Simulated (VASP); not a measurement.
Input of a VASP 6.6.1 run:

The input INCAR:

```
SYSTEM = TiO2
PREC = Accurate
ENCUT = 520
EDIFF = 1E-6
ISMEAR = -1
SIGMA = 0.1
LREAL = .False.
LASPH = .True.
NELM = 100
ALGO = Normal
ISIF = 2
LWAVE = .False.
LCHARG = .False.
GGA = PE
NBANDS = 19
```

The input KPOINTS:

```
Automatic mesh
0
Gamma
  12 12 12
  0 0 0
```

POSCAR

```
TiO2
1.0
    0.0000000000      2.2523315585      2.2523315585
    2.2523315585      0.0000000000      2.2523315585
    2.2523315585      2.2523315585      0.0000000000
Ti O
1 2
Direct
    0.0000000000      0.0000000000      0.0000000000
    0.2500000000      0.2500000000      0.2500000000
    0.7500000000      0.7500000000      0.7500000000
```

Potentials or basis: VASP PAW PBE potentials, release 64 (Ti_sv, O).

Launch:

```bash
$ cat potpaw_PBE.64/Ti_sv/POTCAR potpaw_PBE.64/O/POTCAR > POTCAR
$ mpirun -np 1 vasp_std > vasp.out
```

Predict the pressure.

82.4 GPa.

Estimate the band gap on the k mesh.

1.24 eV (least direct gap 2.25 eV).

Caveat: the cell stands under pressure. A k mesh can miss the band edges.

Run time: the PBE single point behind this (3 atoms in its input) took 12 s of wall time on one MPI rank of Intel Xeon 6975P-C (Granite Rapids). The host was shared, so the time is rough.
